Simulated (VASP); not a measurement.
The system is P.

```
P
1.0
    -1.15196    1.15196    1.15196
     1.15196   -1.15196    1.15196
     1.15196    1.15196   -1.15196
P
1
Direct
  0.00000 0.00000 0.00000
```

This isn't the form of P at room conditions, which is orthorhombic.

Base run:

| Item | Value |
| --- | --- |
| Program | VASP 6.6.1 |
| Functional | LDA |
| Potentials or basis | VASP PAW LDA potentials, release 64 (P) |
| Cutoff | 500 eV |
| k mesh | 17 × 17 × 17 |
| Occupations | fermi-dirac, width 0.05 eV |
| Spin | no spin polarisation |

Its results: band gap on the k mesh zero (an odd number of electrons rules out a gap without spin polarisation); pressure 431.7 GPa.

Question: The run is repeated on the same cell with these changes: functional from LDA to PBEsol; potentials or basis from VASP PAW LDA potentials, release 64 (P) to VASP PAW PBE potentials, release 64 (P). What comes out?

Answer: Band gap on the k mesh zero (an odd number of electrons rules out a gap without spin polarisation); pressure 448.8 GPa.

Caveats: the cell stands under pressure; an odd number of electrons without spin polarisation forces a metal; a magnetic or distorted state may lie lower; the PAW data sets were made with another functional, which shifts forces and pressure a little (at least some runs).

Wall times: PBEsol single point, 6.9 s on one MPI rank of Intel Xeon 8481C; LDA single point, 7 s on one MPI rank of Intel Xeon (Emerald Rapids). Launch command: `mpirun -np 1 vasp_std > vasp.out`. This isn't a like-for-like benchmark. The hosts were shared with other jobs.
